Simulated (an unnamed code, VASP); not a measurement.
W: VASP beside the unnamed code

```xyz
8
Lattice="5.2333 0.0000 0.0000 0.0000 5.2333 0.0000 0.0000 0.0000 5.4346" Properties=species:S:1:pos:R:3 pbc="T T T"
W     0.0000    0.0000    0.0000
W     2.6167    2.6167    2.7173
W     0.0000    2.6167    1.3587
W     0.0000    2.6167    4.0760
W     1.3083    0.0000    2.7173
W     3.9250    0.0000    2.7173
W     2.6167    3.9250    0.0000
W     2.6167    1.3083    0.0000
```

Change from the starting cell: strain +0.040 along x and y, +0.080 along z, atoms carried along.

Alike in both runs: task single point; functional PBEsol; k mesh 8 × 8 × 8; occupations gaussian, width 0.15 eV; no spin polarisation.

|  | VASP | unnamed code |
| --- | --- | --- |
| version | VASP 6.6.1 | unnamed code |
| potentials or method | VASP PAW PBE potentials, release 64 (W_sv) | scalar-relativistic, plane waves, PAW |
| plane-wave cutoff (eV) | 520 | 420 |
| valence electrons in the cell | 112 | 112 |

```csv
,VASP,unnamed code,unnamed code less VASP
gap on the k mesh at the Fermi level (eV),none,none,-
pressure (GPa),-34.8,-35.0,-0.21
"traceless stress, the component that is largest in VASP (GPa)",-6.77,-6.70,+0.072
rms of the force components (eV/Å),0.010,0.010,+0.0003
```

VASP's potentials were made for PBE, not for PBEsol. Atom by atom the forces differ by 0.000 eV/Å (rms over components). A gap of «none» marks a metal or a gap that the smearing closes. Both programs put the cell under strong tension, so it lies far from rest at this level.

Spin-orbit coupling is off throughout. Noted on VASP's run: the cell as given lies far from equilibrium.

Time and hardware:

|  | VASP | unnamed code |
| --- | --- | --- |
| wall time | not given | 15 s |
| run on | 1 core | 2 threads |
| processor | Intel Xeon 6975P-C (Granite Rapids) | Arm Neoverse V2 |
| launch command | `mpirun -np 1 vasp_std > vasp.out` | `dft run input.yaml --threads 2 --pin off --max-ram 5120MiB --backend cpu --events-out ev --progress --plain --runs-dir out` |

Each run was timed once on a shared host, so it is rough. A time includes anything else that the run computed. The unnamed code was a development build.
